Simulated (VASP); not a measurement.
**AcSb: single point with PBEsol**

The system is AcSb.

```
Ac Sb
1.0
     0.00000    3.47833    3.47833
     3.47833    0.00000    3.47833
     3.47833    3.47833    0.00000
Ac Sb
1 1
Direct
  0.50000 0.50000 0.50000
  0.00000 0.00000 0.00000
```

* Program: VASP 6.6.1
* Task: single point
* Functional: PBEsol
* Potentials or basis: VASP PAW PBE potentials, release 64 (Ac, Sb)
* Cutoff: 520 eV
* k mesh: 8 × 8 × 8
* Occupations: gaussian, width 0.05 eV
* Spin: no spin polarisation

```
Pressure               : -4.7 GPa
Band gap on the k mesh : zero (bands 8 and 9 overlap by 0.14 eV)
```

Levels at points of the mesh, in eV from the Fermi level:
| k point | band 4 | band 5 | band 6 | band 7 | band 8 | band 9 | band 10 | band 11 | band 12 | band 13 |
| --- | --- | --- | --- | --- | --- | --- | --- | --- | --- | --- |
| (0.00, 0.00, 0.00) | -15.05 | -8.71 | 0.08 | 0.08 | 0.08 | 1.38 | 1.38 | 1.38 | 1.95 | 2.11 |
| (0.50, 0.00, 0.00) | -15.07 | -7.65 | -3.16 | -1.48 | -1.48 | 2.63 | 3.41 | 3.41 | 3.43 | 4.13 |
| (0.50, 0.50, 0.00) | -15.13 | -8.20 | -1.40 | -0.39 | -0.39 | -0.06 | 2.67 | 3.07 | 4.27 | 4.27 |

Wall time 32 s on 1 thread of Intel(R) Xeon(R) Platinum 8375C CPU @ 2.90GHz (Ice Lake) (shared host), peak memory 0.27 GiB.

Caveat: the cell stands under tension; the PAW data sets were made with another functional, which shifts forces and pressure a little; spin-orbit coupling is left out, which moves the levels of the heavy elements.
